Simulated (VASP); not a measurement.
# B2Ru3 (P6mm) in VASP: relaxation of cell and atoms with PBE

Aim: the relaxation of cell and atoms of B2Ru3 with PBE.

All numbers are computed with VASP 6.6.1; they aren't measurements. Logs are shortened: lines on timing, memory, paths and dates and some standing lists are left out, and cuts for length are marked.

## 1. The cell of the first run

The structure is hexagonal, space group P6mm (No. 183). The conventional cell has a = 4.197 Å, b = 4.197 Å, c = 3.915 Å, α = 90.00°, β = 90.00°, γ = 120.00°. Within 2.3 Å of B (site symmetry 3m) lie 2 Ru at 1.67 to 2.24 Å. Within 2.3 Å of Ru (site symmetry 3m) lie 2 B at 1.67 to 2.24 Å. Ru (site symmetry 6mm) has 6 B at 2.42 Å and 12 Ru at 2.97 to 3.27 Å within 3.3 Å.

The cell was generated, and may not be a known phase.

## 2. Relaxation of cell and atoms, PBE

INCAR

```
PREC     = Accurate       # precision mode
ENCUT    = 500            # plane-wave cutoff, eV
EDIFF    = 1E-7           # SCF threshold, eV
ISMEAR   = 0              # smearing method
SIGMA    = 0.2            # smearing width, eV
LREAL    = F              # projectors in reciprocal space
LASPH    = T              # aspherical terms in the spheres
NELM     = 120            # most SCF steps
ALGO     = Normal         # electronic algorithm
ISIF     = 3              # what is computed and relaxed
LWAVE    = F              # write WAVECAR
LCHARG   = F              # write CHGCAR
GGA      = PE             # functional
IBRION   = 2              # ionic algorithm
NSW      = 36             # ionic steps
EDIFFG   = -0.08          # ionic threshold
GGA_COMPAT= F            
NELMIN   = 4
```

KPOINTS

```
Automatic mesh
0
Gamma
  5 5 4
```

POSCAR

```
B2Ru3
1.0
    4.1969650500      0.0000000000      0.0000000000
   -2.0984825300      3.6346783500      0.0000000000
    0.0000000000      0.0000000000      3.9151687200
B Ru
2 3
Direct
    0.3333333300      0.6666666700      0.2921117000
    0.6666666700      0.3333333300      0.2921117000
    0.3333333300      0.6666666700      0.7188614400
    0.6666666700      0.3333333300      0.7188614400
    0.0000000000      0.0000000000      0.2806369200
```

Potentials or basis: VASP PAW PBE potentials, release 64 (B, Ru_pv).

Run with:

```console
cat potpaw_PBE.64/B/POTCAR potpaw_PBE.64/Ru_pv/POTCAR > POTCAR
mpirun -np 1 vasp_std > vasp.out
```

OUTCAR:

```text
PREC = Accurate
   ENCUT = 500
   EDIFF = 1E-7
   ISMEAR = 0
   LREAL = F
   LASPH = T
   NELM = 120
   ISIF = 3
   GGA = PE
   IBRION = 2
   NSW = 36
   EDIFFG = -0.08
   NELMIN = 4

 ion  position               nearest neighbor table
   1  0.333  0.667  0.292-   3 1.67   3 2.24   5 2.42   5 2.42   5 2.42
   2  0.667  0.333  0.292-   4 1.67   4 2.24   5 2.42   5 2.42   5 2.42
   3  0.333  0.667  0.719-   1 1.67   1 2.24   4 2.42   4 2.42   4 2.42   5 2.97   5 2.97   5 2.97
                             5 3.27   5 3.27   5 3.27
   4  0.667  0.333  0.719-   2 1.67   2 2.24   3 2.42   3 2.42   3 2.42   5 2.97   5 2.97   5 2.97
                             5 3.27   5 3.27   5 3.27
   5  0.000  0.000  0.281-   1 2.42   2 2.42   2 2.42   1 2.42   2 2.42   1 2.42   3 2.97   4 2.97
                             4 2.97   3 2.97   3 2.97   4 2.97   3 3.27   4 3.27   4 3.27   3 3.27

  LATTYP: Found a hexagonal cell.
 ALAT       =     4.1969650500
 C/A-ratio  =     0.9328571178

  Lattice vectors:

 A1 = (   4.1969650500,   0.0000000000,   0.0000000000)
 A2 = (  -2.0984825300,   3.6346783500,   0.0000000000)
 A3 = (   0.0000000000,   0.0000000000,   3.9151687200)

Analysis of symmetry for initial positions (statically):
=====================================================================
 Subroutine PRICEL returns:
 Original cell was already a primitive cell.

 Routine SETGRP: Setting up the symmetry group for a
 hexagonal supercell.

 Subroutine GETGRP returns: Found 12 space group operations
 (whereof 12 operations were pure point group operations)
 out of a pool of 24 trial point group operations.

The static configuration has the point symmetry C_6v.

Analysis of symmetry for dynamics (positions and initial velocities):
=====================================================================
 Subroutine PRICEL returns:
 Original cell was already a primitive cell.

 Routine SETGRP: Setting up the symmetry group for a
 hexagonal supercell.

 Subroutine GETGRP returns: Found 12 space group operations
 (whereof 12 operations were pure point group operations)
 out of a pool of 24 trial point group operations.

The dynamic configuration has the point symmetry C_6v.

 Subroutine INISYM returns: Found 12 space group operations
 (whereof 12 operations are pure point group operations),
 and found     1 'primitive' translations

----------------------------------------------------------------------------------------

                                     Primitive cell
[... 103 lines left out ...]
   EFERMI_NEDOS =   21; number of points for ismear=-14 and -15
   IALGO  =     38    algorithm
   IMIX   =      4    mixing-type and parameters
     AMIX     =   0.40;   BMIX     =  1.00
     AMIX_MAG =   1.60;   BMIX_MAG =  1.00
  volume/ion in A,a.u.               =      11.94        80.61
  Fermi-wavevector in a.u.,A,eV,Ry     =   1.522082  2.876317 31.521063  2.316733
  Thomas-Fermi vector in A             =   2.630709
   LORBIT       =      0    0 simple, 1 ext, 2 COOP (PROOUT), +10 PAW based schemes
   GGA     = PE    functional components
   LHFCALC =     F    Hartree Fock is set to
   AEXX    =    0.0000 exact exchange contribution
   IVDW    =     0    specifies the selected vdW correction
   LEPSILON=     F    determine dielectric tensor
   LRPA    =     F    only Hartree local field effects (RPA)
 conjugate gradient relaxation of ions
 non-spin polarized calculation
 Gauss-broadening in eV      SIGMA  =   0.20
  energy-cutoff  :      500.00
  volume of cell :       59.72
 maximum number of plane-waves:      1538
 NGX is ok and might be reduce to    32

--------------------------------------- Ionic step        1  -------------------------------------------

 number of electron      47.9999996 magnetization

 Free energy of the ion-electron system (eV)
  ---------------------------------------------------
  ext. energy  EPLUGINS =         0.00000000
  ---------------------------------------------------
  free energy    TOTEN  =       -35.06868250 eV

  energy without entropy =      -34.99240122  energy(sigma->0) =      -35.03054186

------------------------ aborting loop because EDIFF is reached ----------------------------------------

  FORCE on cell =-STRESS in cart. coord.  units (eV):
  Direction    XX          YY          ZZ          XY          YZ          ZX
  --------------------------------------------------------------------------------------
  -------------------------------------------------------------------------------------
  Total       -0.6367326     -0.6367326     27.8227483      0.0000000      0.0000000      0.0000000
  in kB      -17.0811007    -17.0811007    746.3779322      0.0000000      0.0000000      0.0000000
  external PRESSURE =     237.4052436 kB  Pullay stress =       0.0000000 kB
[... 98 lines left out ...]
  FREE ENERGIE OF THE ION-ELECTRON SYSTEM (eV)
  ---------------------------------------------------
  free  energy   TOTEN  =       -35.6974906300 eV

  energy  without entropy=      -35.6096583000  energy(sigma->0) =      -35.65357446

 E-fermi :   9.3023     XC(G=0): -12.7334

 val. band max:        9.2714191795   @ k =   0.4000   0.0000   0.2500
 cond. band min:       9.3799623279   @ k =   0.2000   0.0000   0.5000
 fundamental gap:      0.1085431484
 Fermi energy:         9.3023170978

 k-point     1 :       0.0000    0.0000    0.0000
  band No.  band energies     occupation
      1     -34.0685      2.00000
      2     -34.0685      2.00000
      3     -33.6845      2.00000
      4     -33.4352      2.00000
      5     -33.4352      2.00000
      6     -33.4273      2.00000
[... 454 lines left out ...]
     27      10.9331      0.00000
     28      11.0711      0.00000

[... ionic steps 4 to 12 ...]

--------------------------------------- Ionic step       13  -------------------------------------------

 number of electron      48.0000005 magnetization

------------------------ aborting loop because EDIFF is reached ----------------------------------------
[... 73 lines left out ...]
--------------------------------------- Ionic step       15  -------------------------------------------

 number of electron      48.0000009 magnetization

 Free energy of the ion-electron system (eV)
  ---------------------------------------------------
  ext. energy  EPLUGINS =         0.00000000
  ---------------------------------------------------
  free energy    TOTEN  =       -37.87045594 eV

  energy without entropy =      -37.80513325  energy(sigma->0) =      -37.83779460

 E-fermi :  10.0229     XC(G=0): -12.9968

 val. band max:        9.9808993865   @ k =   0.2000   0.2000   0.2500
 cond. band min:      10.0480513397   @ k =   0.0000   0.0000   0.5000
 fundamental gap:      0.0671519532
 Fermi energy:        10.0229007055

 k-point     1 :       0.0000    0.0000    0.0000
  band No.  band energies     occupation
      1     -33.5916      2.00000
      2     -33.5916      2.00000
      3     -33.0551      2.00000
      4     -32.7547      2.00000
      5     -32.7547      2.00000
      6     -32.7118      2.00000
[... 486 lines left out ...]
  FREE ENERGIE OF THE ION-ELECTRON SYSTEM (eV)
  ---------------------------------------------------
  free  energy   TOTEN  =       -37.8704559438 eV

  energy  without entropy=      -37.8051332482  energy(sigma->0) =      -37.83779460

 reached required accuracy - stopping structural energy minimisation
```

CONTCAR:

```text
B2Ru3
   1.00000000000000
     4.0691347661080961    0.0000000001753566   -0.0000000000000000
    -2.0345673877498949    3.5239740768800658   -0.0000000000000000
     0.0000000000000000    0.0000000000000000    4.1831910697225512
  B               Ru
     2     3
Direct
     0.3333333300000021    0.6666666699999979    0.2605978507721896
     0.6666666699999979    0.3333333300000021    0.2605978507721896
     0.3333333300000021    0.6666666699999979    0.7598136731119282
     0.6666666699999979    0.3333333300000021    0.7598136731119282
     0.0000000000000000    0.0000000000000000    0.2617601522317583

  0.00000000E+00  0.00000000E+00  0.00000000E+00
  0.00000000E+00  0.00000000E+00  0.00000000E+00
  0.00000000E+00  0.00000000E+00  0.00000000E+00
  0.00000000E+00  0.00000000E+00  0.00000000E+00
  0.00000000E+00  0.00000000E+00  0.00000000E+00
```

Run time: 5.7 min. Hardware: 1 thread of Intel Xeon (Emerald Rapids), shared host; peak memory 0.2 GiB.

Results:

```yaml
Free_energy: -37.8705 eV
Relaxed_volume: 12.00 Å³/atom
Relaxed_cell: a = 4.069 Å, b = 4.069 Å, c = 4.183 Å, α = 90.00°, β = 90.00°, γ = 120.00°
Space_group_after_relaxing_to_0.1_Å: P6/mmm (No. 191)
Energy_gained_by_relaxing: 560.4 meV/atom
Ionic_steps: 15
Pressure_after_relaxing: -0.1 GPa
Largest_force_after_relaxing: 0.055 eV/Å
Band_gap_on_the_k_mesh: zero (bands 24 and 25 overlap by 1.03 eV)
```

Forces in eV/Å, atoms in the order of the input:
```
B    0.000  0.000 -0.038
B    0.000  0.000 -0.038
Ru   0.000  0.000  0.055
Ru   0.000  0.000  0.055
Ru   0.000  0.000 -0.035
```

The path:
```tsv
step	energy change (eV)	largest force (eV/Å)	pressure (GPa)	volume (Å³)
1	0.0000	9.3794	23.74	59.72
2	0.8936	5.9777	-2.20	74.83
3	-0.6288	3.2638	-11.65	71.24
4	-1.3641	2.2453	-15.11	69.04
5	-2.5042	0.8067	-13.89	64.40
6	-2.5752	0.8772	-5.92	62.07
7	-2.6235	0.2581	-10.53	63.16
8	-2.6281	0.3043	-9.72	62.93
9	-2.7121	0.3397	11.00	57.58
10	-2.7827	0.2335	1.62	59.62
11	-2.7974	0.1601	-0.30	60.02
12	-2.7976	0.1657	-0.10	59.98
13	-2.7991	0.1436	0.02	59.95
14	-2.8009	0.1007	0.37	59.86
15	-2.8018	0.0553	-0.14	59.98
```

Final structure:
```yaml
crystal:
  lattice:
    - [4.06913, 0.00000, 0.00000]
    - [-2.03457, 3.52397, 0.00000]
    - [0.00000, 0.00000, 4.18319]
  atoms:
    - { symbol: B, position: [0.33333, 0.66667, 0.26060] }
    - { symbol: B, position: [0.66667, 0.33333, 0.26060] }
    - { symbol: Ru, position: [0.33333, 0.66667, 0.75981] }
    - { symbol: Ru, position: [0.66667, 0.33333, 0.75981] }
    - { symbol: Ru, position: [0.00000, 0.00000, 0.26176] }
```

Levels at points of the mesh, in eV from the Fermi level:
| k point | band 21 | band 22 | band 23 | band 24 | band 25 | band 26 | band 27 | band 28 |
| --- | --- | --- | --- | --- | --- | --- | --- | --- |
| (0.00, 0.00, 0.00) | -2.35 | -2.12 | -2.12 | -1.26 | 0.91 | 0.91 | 3.00 | 3.00 |
| (0.00, 0.00, 0.50) | -1.46 | -1.32 | -1.32 | -1.00 | -0.83 | 0.03 | 0.03 | 4.58 |

Caveat: the k points lie up to 0.38 Å⁻¹ apart in the final cell, too coarse for converged energies and pressures of a metal; the relaxation stopped at a loose force limit of 0.08 eV/Å, so its end isn't a converged minimum.

The gap in the log of VASP goes by the Fermi energy; the results here count the filled bands.